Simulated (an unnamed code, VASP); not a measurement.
# KF: VASP beside the unnamed code

POSCAR

```
KF
1.0
    0.0000000000      2.6589605792      2.6589605792
    2.6589605792      0.0000000000      2.6589605792
    2.6589605792      2.6589605792      0.0000000000
K F
1 1
Direct
    0.0000000000      0.0000000000      0.0000000000
    0.5000000000      0.5000000000      0.5000000000
```

INCAR.step1

```
PREC = Accurate
ENCUT = 520
EDIFF = 1E-5
ISMEAR = 0
SIGMA = 0.01
LREAL = False
LASPH = True
NELM = 60
ALGO = Normal
ISIF = 2
LWAVE = True
LCHARG = False
GGA = PE
NBANDS = 15
```

Contents of INCAR.step2:

```
PREC = Accurate
ENCUT = 520
EDIFF = 1E-7
ISMEAR = 0
SIGMA = 0.01
LREAL = False
LASPH = True
NELM = 60
ALGO = Normal
ISIF = 2
LWAVE = False
LCHARG = False
GGA = PE
LHFCALC = True
HFSCREEN = 0.2079
PRECFOCK = Normal
ISTART = 1
NBANDS = 15
```

File KPOINTS:

```
regular mesh
0
Gamma
  4 4 4
```

Input for the unnamed code:

```yaml
crystal:
  lattice:
    - [0.0, 2.6589605792, 2.6589605792]
    - [2.6589605792, 0.0, 2.6589605792]
    - [2.6589605792, 2.6589605792, 0.0]
  atoms:
    - { symbol: K, position: [0.0, 0.0, 0.0] }
    - { symbol: F, position: [0.5, 0.5, 0.5] }
kpoints:
  mp_grid: { grid: [4, 4, 4] }
hamiltonian:
  xc: hse06
scf:
  occupations: { method: fixed }
  n_extra_bands: 4
output:
  forces: true
  stress: true
  eigenvalues: true
```

Alike in both runs: task single point; functional HSE06; k mesh 4 × 4 × 4; no spin polarisation.

```csv
,VASP,unnamed code
version,VASP 6.6.1,unnamed code
potentials or method,"VASP PAW PBE potentials, release 64 (K_sv, F)","plane waves, PAW"
plane-wave cutoff (eV),520,420
occupations,"gaussian, width 0.01 eV",fixed
valence electrons in the cell,16,16
```

|  | VASP | unnamed code | unnamed code less VASP |
| --- | --- | --- | --- |
| gap on the k mesh at the Fermi level (eV) | 8.24 | 8.26 | +0.019 |
| pressure (GPa) | 1.1 | 1.0 | -0.11 |

The unnamed code's warnings: stress exchange threshold loose, stress scf threshold loose.

The k mesh is coarse, so the values compare programs but aren't converged.

Run times:

|  | VASP | unnamed code |
| --- | --- | --- |
| wall time | not given | 3.1 s |
| run on | 1 core | 4 threads |
| processor | Intel Xeon Platinum 8375C (Ice Lake) | not recorded |
| launch command | `mpirun -np 1 vasp_std > vasp.out` | `dft run input.yaml --threads 4 --pin off --max-ram 3686MiB --backend cpu --events-out ev --progress --plain --runs-dir out` |

Each time is that of a single run on a shared host, so it is rough. A run may also have computed things that aren't shown. The unnamed code was a development build.
